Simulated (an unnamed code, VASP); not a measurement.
**Two plane-wave programs on Zr2N**

```
CELL_PARAMETERS angstrom
5.41300 0.00000 0.00000
0.00000 5.41300 0.00000
0.00000 0.00000 3.30779
ATOMIC_POSITIONS crystal
Zr 0.29613 0.29613 0.00000
Zr 0.70387 0.70387 0.00000
Zr 0.79613 0.20387 0.50000
Zr 0.20387 0.79613 0.50000
N 0.00000 0.00000 0.00000
N 0.50000 0.50000 0.50000
```

Alike in both runs: task relaxation of cell and atoms; functional PBEsol; k mesh 4 × 4 × 4; occupations gaussian, width 0.1 eV; no spin polarisation.

|  | VASP | unnamed code |
| --- | --- | --- |
| version | VASP 6.6.1 | unnamed code |
| potentials or method | VASP PAW PBE potentials, release 64 (Zr_sv, N) | scalar-relativistic, plane waves, PAW |
| plane-wave cutoff (eV) | 600 | 420 |
| valence electrons in the cell | 58 | 58 |

|  | VASP | unnamed code | unnamed code less VASP |
| --- | --- | --- | --- |
| gap on the k mesh at the Fermi level, each at its own relaxed structure (eV) | none | none | - |
| relaxed volume (Å³/atom) | 15.74 | 15.72 | -0.013 |
| relaxed length of the cell vector where the two differ most in proportion (Å) | 3.279 | 3.278 | -0.0018 |

VASP's potentials were made for PBE, not for PBEsol. A gap of «none» marks a metal or a gap that the smearing closes.

The k mesh is coarse, so the values compare programs but aren't converged.

Run times:

- unnamed code: 28 s of wall time on 1 thread of an Arm Neoverse V1, started by `dft run input.yaml --threads 1 --pin off --max-ram 2560MiB --backend cpu --events-out ev --progress --plain --runs-dir out`.

Each time is that of a single run on a shared host, so it is rough. The unnamed code's time covers its whole relaxation, of 7 steps. The unnamed code was a development build. These times show the scale of the cost.
